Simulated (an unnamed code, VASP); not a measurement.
**Ga2O3: VASP beside the unnamed code**

```xyz
10
Lattice="2.5491 1.4718 4.5787 -2.5491 1.4718 4.5787 0.0000 -2.9435 4.5787" Properties=species:S:1:pos:R:3 pbc="T T T"
Ga    0.0000    0.0000   11.7540
Ga    0.0000    0.0000    8.8502
Ga    0.0000    0.0000    1.9821
Ga    0.0000    0.0000    4.8860
O    -1.0020   -1.4718    5.7234
O     1.7756   -0.1319    5.7234
O    -0.7736    1.6036    5.7234
O     1.0020    1.4718    8.0128
O    -1.7756    0.1319    8.0128
O     0.7736   -1.6036    8.0128
```

Alike in both runs: functional RPBE; k mesh 6 × 6 × 6; occupations gaussian, width 0.1 eV; no spin polarisation.

The unnamed code relaxed the structure, and its values are those at the end. VASP's run is a single point on that final structure, the one shown.

|  | VASP | unnamed code |
| --- | --- | --- |
| version | VASP 6.6.1 | unnamed code |
| potentials or method | VASP PAW PBE potentials, release 64 (Ga_d, O) | scalar-relativistic, plane waves, PAW |
| plane-wave cutoff (eV) | 600 | 420 |
| valence electrons in the cell | 88 | 88 |

|  | VASP | unnamed code | unnamed code less VASP |
| --- | --- | --- | --- |
| gap on the k mesh at the Fermi level (eV) | 2.23 | 2.25 | +0.013 |
| least direct gap on the mesh (eV) | 2.45 | 2.46 | +0.014 |
| pressure (GPa) | 0.7 | 0.3 | -0.46 |
| rms of the force components (eV/Å) | 0.014 | 0.004 | -0.0100 |

VASP's potentials were made for PBE, not for RPBE.

Cost of the runs:

- unnamed code: 4.1 s of wall time on 8 threads of an Intel Xeon 6975P-C (Granite Rapids), started by `dft run input.yaml --threads 8 --pin off --max-ram 22528MiB --backend cpu --events-out ev --progress --plain --runs-dir out`.

Each run was timed once on a shared host, so it is rough. The unnamed code's time covers its whole relaxation, of 5 steps. The unnamed code was a development build.
